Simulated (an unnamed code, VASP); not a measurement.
Ti2Pt3 in VASP and in the unnamed code

```
Ti Pt
1.0
     4.64925    0.00000    0.00000
     0.00000    4.64925    0.00000
     0.00000    0.00000    4.64925
Ti Pt
2 3
Direct
  0.50000 0.50000 0.50000
  0.00000 0.00000 0.00000
  0.00000 0.50000 0.50000
  0.50000 0.00000 0.50000
  0.50000 0.50000 0.00000
```

Alike in both runs: functional PBE; k mesh 8 × 8 × 8; occupations gaussian, width 0.1 eV; no spin polarisation.

The unnamed code relaxed the structure, and its values are those at the end. VASP's run is a single point on that final structure, the one shown.

|  | VASP | unnamed code |
| --- | --- | --- |
| version | VASP 6.6.1 | unnamed code |
| potentials or method | VASP PAW PBE potentials, release 64 (Ti_sv, Pt) | scalar-relativistic, plane waves, PAW |
| plane-wave cutoff (eV) | 550 | 420 |
| valence electrons in the cell | 54 | 78 |

|  | VASP | unnamed code | unnamed code less VASP |
| --- | --- | --- | --- |
| gap on the k mesh at the Fermi level (eV) | none | none | - |
| pressure (GPa) | 0.2 | 0.0 | -0.16 |

A gap of «none» marks a metal or a gap that the smearing closes. VASP's potentials hold 54 valence electrons a cell and the unnamed code's 78, so a difference there can come from the potentials and not from the codes.

Neither program's run includes spin-orbit coupling.

Run times:

- unnamed code: 34 s of wall time on 1 thread of an Arm Neoverse V2, started by `dft run input.yaml --threads 1 --pin off --max-ram 2560MiB --backend cpu --events-out ev --progress --plain --runs-dir out`.

Each run was timed once on a host shared with other jobs, which can slow it. The unnamed code's time covers its whole relaxation, of 4 steps. The unnamed code was a development build. These times show the scale of the cost.
